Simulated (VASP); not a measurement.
A run of VASP 6.6.1 is set up as follows.

File INCAR:

```
PREC = Accurate
ENCUT = 520
EDIFF = 1E-6
ISMEAR = -1
SIGMA = 0.05
LREAL = False
LASPH = True
NELM = 80
ALGO = Normal
ISIF = 2
LWAVE = False
LCHARG = True
LELF = True
LVHAR = True
NBANDS = 11
```

File KPOINTS:

```
Automatic mesh
0
Gamma
  13 13 13
```

POSCAR

```
Ba
1.0
    3.0414762872      0.0000000000      0.0000000000
    0.0000000000      3.0414762872      0.0000000000
    0.0000000000      0.0000000000      3.0414762872
Ba
1
Direct
    0.0000000000      0.0000000000      0.0000000000
```

Potentials or basis: VASP PAW LDA potentials, release 64 (Ba_sv).

The run is started by

```console
$ cat potpaw_LDA.64/Ba_sv/POTCAR > POTCAR
$ mpirun -np 1 vasp_std > vasp.out
```

Problem. Estimate the pressure.

Solution. 19.9 GPa.

Problem. Estimate the band gap on the k mesh.

Solution. Zero (bands 5 and 6 overlap by 2.28 eV).

Caveat: the cell stands under pressure; spin-orbit coupling is left out, which moves the levels of the heavy elements.

Cost: the LDA single point behind this took 12 s (wall time) on one MPI rank of Intel Xeon 8481C. The host was shared with other jobs.
